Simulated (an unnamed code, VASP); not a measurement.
**One calculation of PbS, two programs**

File POSCAR:

```
PbS
1.0
   -0.0105631280      3.3009775053      3.3009775053
    3.3009775053     -0.0105631280      3.3009775053
    3.2904143773      3.2904143773      0.0000000000
Pb S
1 1
Direct
   -0.0005817750     -0.0005817750      0.0005817750
    0.2505817750      0.2505817750      0.2494182250
```

File INCAR.step1:

```
SYSTEM = PbS
PREC = Accurate
ENCUT = 550
ISMEAR = 0
SIGMA = 0.01
LREAL = .FALSE.
LASPH = .TRUE.
NELM = 120
NBANDS = 17
GGA = PE
ALGO = Normal
EDIFF = 1E-5
LWAVE = .TRUE.
LCHARG = .FALSE.
GGA_COMPAT = .FALSE.
```

The input INCAR.step2:

```
SYSTEM = PbS
PREC = Accurate
ENCUT = 550
EDIFF = 1E-6
ISMEAR = 0
SIGMA = 0.01
LREAL = .FALSE.
LASPH = .TRUE.
NELM = 120
ALGO = Normal
ISIF = 2
LWAVE = .FALSE.
LCHARG = .TRUE.
METAGGA = R2SCAN
LMIXTAU = .TRUE.
LELF = .TRUE.
LVHAR = .TRUE.
NBANDS = 17
ISTART = 1
GGA_COMPAT = .FALSE.
```

KPOINTS

```
Automatic mesh
0
G
  6 6 6
  0 0 0
```

Input for the unnamed code:

```yaml
crystal:
  lattice:
    - [-0.010563128, 3.3009775053, 3.3009775053]
    - [3.3009775053, -0.010563128, 3.3009775053]
    - [3.2904143773, 3.2904143773, 0.0]
  atoms:
    - { symbol: Pb, position: [-0.000581775, -0.000581775, 0.000581775] }
    - { symbol: S, position: [0.250581775, 0.250581775, 0.249418225] }
kpoints:
  mp_grid: { grid: [6, 6, 6] }
  band_path:
    path:
      - [0.0, 0.0, 0.0]
      - [-0.5, -0.5, 0.0]
      - [-0.375, -0.375, 0.25]
      - [-0.375, 0.0, 0.375]
      - [0.0, 0.0, 0.5]
      - [-0.5, -0.25, 0.25]
    npoints: 1
hamiltonian:
  xc: r2scan
scf:
  occupations: { method: fixed }
  n_extra_bands: 4
output:
  forces: true
  stress: true
  eigenvalues: true
```

Change from the starting cell: shear_xy strain -0.6%.

Alike in both runs: task single point; functional r2SCAN; k mesh 6 × 6 × 6; no spin polarisation.

|  | VASP | unnamed code |
| --- | --- | --- |
| version | VASP 6.6.1 | unnamed code |
| potentials or method | VASP PAW PBE potentials, release 64 (Pb_d, S) | plane waves, PAW |
| plane-wave cutoff (eV) | 550 | 500 |
| occupations | gaussian, width 0.01 eV | fixed |
| valence electrons in the cell | 20 | 20 |

|  | VASP | unnamed code | unnamed code less VASP |
| --- | --- | --- | --- |
| gap on the k mesh at the Fermi level (eV) | 1.07 | 1.07 | 0.000 |
| pressure (GPa) | 0.0 | 0.0 | -0.01 |
| traceless stress, the component that is largest in VASP (GPa) | -0.05 | -0.05 | 0.000 |

VASP's potentials were made for PBE, not for r2SCAN.

Neither program's run includes spin-orbit coupling.
